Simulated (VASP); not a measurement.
Set up this calculation in VASP 6.6.1, as the native input.

| Item | Value |
| --- | --- |
| Task | single point |
| Functional | PBE |
| Potentials or basis | VASP PAW PBE potentials, release 64 (Si, Ge_d) |
| Cutoff | 520 eV |
| k mesh | 2 × 2 × 2 |
| Occupations | gaussian, width 0.02 eV |
| Spin | no spin polarisation |
| Dipole correction | no |
| Further INCAR settings | LREAL = Auto; ALGO = Normal; EDIFF = 1e-07; NBANDS = 53 |

The structure of Si16Ge (a cell with a defect) lies in POSCAR:

```
Si16Ge
1.0
    0.0000000000      5.4300000000      5.4300000000
    5.4300000000      0.0000000000      5.4300000000
    5.4300000000      5.4300000000      0.0000000000
Si Ge
16 1
Direct
   -0.0227120626      0.0684267956     -0.0231908840
    0.1316395028      0.1289417127      0.1314223757
    0.0079723757     -0.0131377532      0.5023169429
    0.1317865562      0.1289127072      0.6073274401
    0.0196801105      0.5033458564      0.0194591160
    0.1026722836      0.6928770718      0.1019188766
    0.0199325046      0.5032816759      0.4569083794
    0.1422064457      0.6152429098      0.6210815838
    0.5025453039     -0.0130801105      0.0077745856
    0.6078710866      0.1287316759      0.1314911602
    0.5026209945     -0.0131510129      0.5022930018
    0.6368370166      0.0893633517      0.6366556169
    0.4575590239      0.5029496317      0.0196614180
    0.6213905157      0.6152824125      0.1418291897
    0.5126616022      0.4620798343      0.5123501842
    0.6212902394      0.6152705341      0.6210047882
    0.8376002762      0.4872768877      0.8370835175
```

One way to write it, as run:

INCAR

```
SYSTEM = Si16Ge
PREC = Accurate
ENCUT = 520
EDIFF = 1E-7
ISMEAR = 0
SIGMA = 0.02
LREAL = Auto
LASPH = .True.
NELM = 100
ALGO = Normal
ISIF = 2
LWAVE = .False.
LCHARG = .False.
GGA = PE
NBANDS = 53
```

KPOINTS

```
Automatic mesh
0
Gamma
  2 2 2
  0 0 0
```

Potentials or basis: VASP PAW PBE potentials, release 64 (Si, Ge_d).

The run is started by

```sh
$ cat potpaw_PBE.64/Si/POTCAR potpaw_PBE.64/Ge_d/POTCAR > POTCAR
$ mpirun -np 1 vasp_std > vasp.out
```

Results of the run:

```yaml
Pressure: 5.7 GPa
Largest_force: 0.036 eV/Å
Band_gap_on_the_k_mesh: zero (bands 39 and 40 overlap by 0.14 eV)
```

Caveat: the k points lie up to 0.50 Å⁻¹ apart.

Wall time 2.7 min on 1 thread of Intel(R) Xeon(R) 6975P-C (Granite Rapids) (shared host), peak memory 0.5 GiB.
